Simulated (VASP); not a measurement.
# NiOs2 (Fd-3m) in VASP: single point with PBE

Aim: the single point of NiOs2 with PBE.

Everything below comes from runs of VASP 6.6.1. Logs are shortened: lines on timing, memory, paths and dates and some standing lists are left out, and cuts for length are marked.

## (1) The cell of the first run

It takes space group Fd-3m (No. 227, cubic). The conventional cell has a = 6.698 Å, b = 6.698 Å, c = 6.698 Å, α = 90.00°, β = 90.00°, γ = 90.00°. Within 3.7 Å of Ni (site symmetry -43m) lie 12 Os at 2.78 Å and 4 Ni at 2.90 Å. Within 3.1 Å of Os (site symmetry -3m) lie 6 Os at 2.37 Å and 6 Ni at 2.78 Å.

## (2) Single point, PBE

INCAR

```
SYSTEM = NiOs2
ALGO     = Normal         ! electronic algorithm
EDIFF    = 1E-6           ! SCF threshold, eV
ENCUT    = 600            ! plane-wave cutoff, eV
GGA      = PE             ! functional
GGA_COMPAT= .False.      
ISIF     = 2              ! what is computed and relaxed
ISMEAR   = -1             ! smearing method
LASPH    = .True.         ! aspherical terms in the spheres
LCHARG   = .True.         ! write CHGCAR
LELF     = .True.         ! ELF
LREAL    = .False.        ! projectors in reciprocal space
LVHAR    = .True.       
LWAVE    = .False.        ! write WAVECAR
NBANDS   = 35             ! bands
NELM     = 120            ! most SCF steps
PREC     = Accurate       ! precision mode
SIGMA    = 0.1            ! smearing width, eV
```

KPOINTS

```
k-points
0
Gamma
  5 5 5
  0 0 0
```

POSCAR

```
NiOs2
1.0
    0.0000000000      3.3487610000      3.3487610000
    3.3487610000      0.0000000000      3.3487610000
    3.3487610000      3.3487610000      0.0000000000
Ni Os
2 4
Direct
    0.0000000000      0.0000000000      0.0000000000
    0.2500000000      0.2500000000      0.2500000000
    0.6250000000      0.6250000000      0.6250000000
    0.1250000000      0.6250000000      0.6250000000
    0.6250000000      0.6250000000      0.1250000000
    0.6250000000      0.1250000000      0.6250000000
```

Potentials or basis: VASP PAW PBE potentials, release 64 (Ni, Os).

Command:

```console
cat potpaw_PBE.64/Ni/POTCAR potpaw_PBE.64/Os/POTCAR > POTCAR
mpirun -np 1 vasp_std > vasp.out
```

OUTCAR:

```text
SYSTEM = NiOs2
   EDIFF = 1E-6
   ENCUT = 600
   GGA = PE
   ISIF = 2
   ISMEAR = -1
   LASPH = .True.
   LREAL = .False.
   NELM = 120
   PREC = Accurate

 ion  position               nearest neighbor table
   1  0.000  0.000  0.000-   3 2.78   5 2.78   3 2.78   5 2.78   4 2.78   6 2.78   4 2.78   6 2.78
                             6 2.78   3 2.78   5 2.78   4 2.78   2 2.90   2 2.90   2 2.90   2 2.90
   2  0.250  0.250  0.250-   4 2.78   6 2.78   4 2.78   6 2.78   3 2.78   5 2.78   3 2.78   5 2.78
                             3 2.78   5 2.78   4 2.78   6 2.78   1 2.90   1 2.90   1 2.90   1 2.90
   3  0.625  0.625  0.625-   4 2.37   5 2.37   6 2.37   5 2.37   6 2.37   4 2.37   1 2.78   2 2.78
                             1 2.78   2 2.78   1 2.78   2 2.78
   4  0.125  0.625  0.625-   3 2.37   5 2.37   6 2.37   3 2.37   5 2.37   6 2.37   2 2.78   2 2.78
                             1 2.78   1 2.78   2 2.78   1 2.78
   5  0.625  0.625  0.125-   3 2.37   3 2.37   4 2.37   6 2.37   6 2.37   4 2.37   1 2.78   2 2.78
                             1 2.78   2 2.78   1 2.78   2 2.78
   6  0.625  0.125  0.625-   3 2.37   5 2.37   3 2.37   4 2.37   5 2.37   4 2.37   2 2.78   2 2.78
                             1 2.78   1 2.78   1 2.78   2 2.78

  LATTYP: Found a face centered cubic cell.
 ALAT       =     6.6975220000

  Lattice vectors:

 A1 = (   0.0000000000,   3.3487610000,   3.3487610000)
 A2 = (   3.3487610000,   0.0000000000,   3.3487610000)
 A3 = (   3.3487610000,   3.3487610000,   0.0000000000)

Analysis of symmetry for initial positions (statically):
=====================================================================
 Subroutine PRICEL returns:
 Original cell was already a primitive cell.

 Routine SETGRP: Setting up the symmetry group for a
 face centered cubic supercell.

 Subroutine GETGRP returns: Found 48 space group operations
 (whereof 24 operations were pure point group operations)
 out of a pool of 48 trial point group operations.

The static configuration has the point symmetry T_d .
 The point group associated with its full space group is O_h .

Analysis of symmetry for dynamics (positions and initial velocities):
=====================================================================
 Subroutine PRICEL returns:
 Original cell was already a primitive cell.

 Routine SETGRP: Setting up the symmetry group for a
 face centered cubic supercell.

 Subroutine GETGRP returns: Found 48 space group operations
 (whereof 24 operations were pure point group operations)
 out of a pool of 48 trial point group operations.

The dynamic configuration has the point symmetry T_d .
 The point group associated with its full space group is O_h .

 Subroutine INISYM returns: Found 48 space group operations
 (whereof 24 operations are pure point group operations),
 and found     1 'primitive' translations

----------------------------------------------------------------------------------------

                                     Primitive cell

  volume of cell :      75.1074

  direct lattice vectors                    reciprocal lattice vectors
     0.000000000  3.348761000  3.348761000    -0.149308953  0.149308953  0.149308953
     3.348761000  0.000000000  3.348761000     0.149308953 -0.149308953  0.149308953
     3.348761000  3.348761000  0.000000000     0.149308953  0.149308953 -0.149308953

  length of vectors
     4.735863223  4.735863223  4.735863223     0.258610693  0.258610693  0.258610693

  position of ions in fractional coordinates (direct lattice)
     0.000000000  0.000000000  0.000000000
     0.250000000  0.250000000  0.250000000
     0.625000000  0.625000000  0.625000000
     0.125000000  0.625000000  0.625000000
     0.625000000  0.625000000  0.125000000
     0.625000000  0.125000000  0.625000000

  ion indices of the primitive-cell ions
   primitive index   ion index
                 1           1
                 2           2
                 3           3
                 4           4
                 5           5
                 6           6

----------------------------------------------------------------------------------------

 KPOINTS: k-points

Automatic generation of k-mesh.
 Grid dimensions read from file:
 generate k-points for:    5    5    5

 Generating k-lattice:

  Cartesian coordinates                     Fractional coordinates (reciprocal lattice)
    -0.029861791  0.029861791  0.029861791     0.200000000  0.000000000  0.000000000
     0.029861791 -0.029861791  0.029861791     0.000000000  0.200000000  0.000000000
     0.029861791  0.029861791 -0.029861791     0.000000000  0.000000000  0.200000000

  Length of vectors
     0.051722139  0.051722139  0.051722139

  Shift w.r.t. Gamma in fractional coordinates (k-lattice)
     0.000000000  0.000000000  0.000000000

 Subroutine IBZKPT returns following result:
 ===========================================

 Found     10 irreducible k-points:

 Following reciprocal coordinates:
            Coordinates               Weight
  0.000000  0.000000  0.000000      1.000000
  0.200000  0.000000  0.000000      8.000000
  0.400000  0.000000  0.000000      8.000000
  0.200000  0.200000  0.000000      6.000000
  0.400000  0.200000  0.000000     24.000000
 -0.400000  0.200000  0.000000     24.000000
 -0.200000  0.200000  0.000000     12.000000
  0.400000  0.400000  0.000000      6.000000
 -0.400000  0.400000  0.000000     12.000000
 -0.400000  0.400000  0.200000     24.000000
   k-points           NKPTS =     10   k-points in BZ     NKDIM =     10   number of bands    NBANDS=     35
   number of dos      NEDOS =    301   number of ions     NIONS =      6
   total plane-waves  NPLWV =  64000
   dimension x,y,z NGX =    40 NGY =   40 NGZ =   40
   dimension x,y,z NGXF=    80 NGYF=   80 NGZF=   80
   ions per type =               2   4
   NGX,Y,Z   is equivalent  to a cutoff of  14.04, 14.04, 14.04 a.u.
   NGXF,Y,Z  is equivalent  to a cutoff of  28.08, 28.08, 28.08 a.u.
 SYSTEM =  NiOs2
   PREC   = accura    normal or accurate (medium, high low for compatibility)
   ISTART =      0    job   : 0-new  1-cont  2-samecut
   ICHARG =      2    charge: 1-file 2-atom 10-const
   ISPIN  =      1    spin polarized calculation?
   LNONCOLLINEAR =      F non collinear calculations
   LSORBIT =      F    spin-orbit coupling
   LASPH  =      T    aspherical Exc in radial PAW
   ENCUT  =  600.0 eV  44.10 Ry    6.64 a.u.   9.46  9.46  9.46*2*pi/ulx,y,z
   NELM   =    120;   NELMIN=  2; NELMDL= -5     # of ELM steps
   EDIFF  = 0.1E-05   stopping-criterion for ELM
   LREAL  =      F    real-space projection
   EDIFFG = 0.1E-04   stopping-criterion for IOM
   NSW    =      0    number of steps for IOM
   IBRION =     -1    ionic relax: 0-MD 1-quasi-New 2-CG
   NFREE  =      0    steps in history (QN), initial steepest desc. (CG)
   ISIF   =      2    stress and relaxation
   ISYM   =      2    0-nonsym 1-usesym 2-fastsym
   POTIM  = 0.5000    time-step for ionic-motion
   TEBEG  =    0.0;   TEEND  =   0.0 temperature during run
   PSTRESS=    0.0 pullay stress
   NELECT =      52.0000    total number of electrons
   NUPDOWN=      -1.0000    fix difference up-down
   EMIN   =  10.00;   EMAX   =-10.00  energy-range for DOS
   EFERMI =   0.00;   METHOD = LEGACY
   ISMEAR =    -1;   SIGMA  =   0.10  broadening in eV -4-tet -1-fermi 0-gaus
   EFERMI_NEDOS =   21; number of points for ismear=-14 and -15
   IALGO  =     38    algorithm
   IMIX   =      4    mixing-type and parameters
     AMIX     =   0.40;   BMIX     =  1.00
     AMIX_MAG =   1.60;   BMIX_MAG =  1.00
  volume/ion in A,a.u.               =      12.52        84.47
  Fermi-wavevector in a.u.,A,eV,Ry     =   1.448266  2.736827 28.537888  2.097476
  Thomas-Fermi vector in A             =   2.566127
   LORBIT       =      0    0 simple, 1 ext, 2 COOP (PROOUT), +10 PAW based schemes
   GGA     = PE    functional components
   LHFCALC =     F    Hartree Fock is set to
   AEXX    =    0.0000 exact exchange contribution
   IVDW    =     0    specifies the selected vdW correction
   LEPSILON=     F    determine dielectric tensor
   LRPA    =     F    only Hartree local field effects (RPA)
 non-spin polarized calculation
  energy-cutoff  :      600.00
  volume of cell :       75.11
 maximum number of plane-waves:      2532
 NGX is ok and might be reduce to    40

 number of electron      52.0000013 magnetization

 Free energy of the ion-electron system (eV)
  ---------------------------------------------------
  ext. energy  EPLUGINS =         0.00000000
  ---------------------------------------------------
  free energy    TOTEN  =       -47.05742647 eV

  energy without entropy =      -46.79562338  energy(sigma->0) =      -46.92652493

 E-fermi :  10.3536     XC(G=0): -13.8912

 val. band max:       10.3260183806   @ k =   0.2000   0.0000   0.0000
 cond. band min:      10.3589070361   @ k =   0.4000   0.0000   0.0000
 fundamental gap:      0.0328886555
 Fermi energy:        10.3536044890

 k-point     1 :       0.0000    0.0000    0.0000
  band No.  band energies     occupation
      1      -1.9537      2.00000
      2       0.3692      2.00000
      3       1.7668      2.00000
      4       1.7668      2.00000
      5       1.7668      2.00000
      6       3.8522      2.00000
[... 27 lines left out ...]
     34      15.9921      0.00000
     35      15.9922      0.00000

 k-point     2 :       0.2000    0.0000    0.0000
  band No.  band energies     occupation
      1      -1.3612      2.00000
      2       0.8449      2.00000
      3       1.9517      2.00000
      4       2.1859      2.00000
      5       2.1859      2.00000
      6       3.6897      2.00000
[... 27 lines left out ...]
     34      14.8436      0.00000
     35      16.2323      0.00000
[... 264 lines left out ...]
     34      13.7658      0.00000
     35      15.9687      0.00000

 k-point    10 :      -0.4000    0.4000    0.2000
  band No.  band energies     occupation
      1       1.2005      2.00000
      2       2.6000      2.00000
      3       3.0409      2.00000
      4       3.4215      2.00000
      5       3.6093      2.00000
      6       4.4509      2.00000
[... 27 lines left out ...]
     34      13.1416      0.00000
     35      16.4555      0.00000

------------------------ aborting loop because EDIFF is reached ----------------------------------------

  FORCE on cell =-STRESS in cart. coord.  units (eV):
  Direction    XX          YY          ZZ          XY          YZ          ZX
  --------------------------------------------------------------------------------------
  -------------------------------------------------------------------------------------
  Total       37.5882830     37.5882830     37.5882830      0.0000000     -0.0000000     -0.0000000
  in kB      801.8268879    801.8268879    801.8268879      0.0000000     -0.0000000     -0.0000000
  external PRESSURE =     801.8268879 kB  Pullay stress =       0.0000000 kB

 VOLUME and BASIS-vectors are now :
 -----------------------------------------------------------------------------
  energy-cutoff  :      600.00
  volume of cell :       75.11
      direct lattice vectors                 reciprocal lattice vectors
     0.000000000  3.348761000  3.348761000    -0.149308953  0.149308953  0.149308953
     3.348761000  0.000000000  3.348761000     0.149308953 -0.149308953  0.149308953
     3.348761000  3.348761000  0.000000000     0.149308953  0.149308953 -0.149308953

 POSITION                                       TOTAL-FORCE (eV/Angst)
 -----------------------------------------------------------------------------------
      0.00000      0.00000      0.00000        -0.000000     -0.000000     -0.000000
      1.67438      1.67438      1.67438         0.000000      0.000000      0.000000
      4.18595      4.18595      4.18595         0.000000     -0.000000      0.000000
      4.18595      2.51157      2.51157         0.000000     -0.000000      0.000000
      2.51157      2.51157      4.18595         0.000000     -0.000000      0.000000
      2.51157      4.18595      2.51157         0.000000     -0.000000      0.000000
 -----------------------------------------------------------------------------------
    total drift:                               -0.000000     -0.000000      0.000000

  FREE ENERGIE OF THE ION-ELECTRON SYSTEM (eV)
  ---------------------------------------------------
  free  energy   TOTEN  =       -47.0574264711 eV

  energy  without entropy=      -46.7956233839  energy(sigma->0) =      -46.92652493
```

It took 52 s on 1 thread of Intel Xeon (Emerald Rapids), shared host; peak memory 0.24 GiB.

What came out:

* Free energy: -47.0574 eV
* Pressure: 80.2 GPa
* Band gap on the k mesh: zero (bands 26 and 27 overlap by 1.24 eV)

Levels at points of the mesh, in eV from the Fermi level:
```tsv
k point	band 21	band 22	band 23	band 24	band 25	band 26	band 27	band 28	band 29	band 30
(0.00, 0.00, 0.00)	0.29	0.29	0.29	0.74	0.74	0.74	1.31	1.31	2.05	2.70
```

Caveat: the cell stands under pressure; spin-orbit coupling is left out, which moves the levels of the heavy elements.

The gap in the log of VASP goes by the Fermi energy; the results here count the filled bands.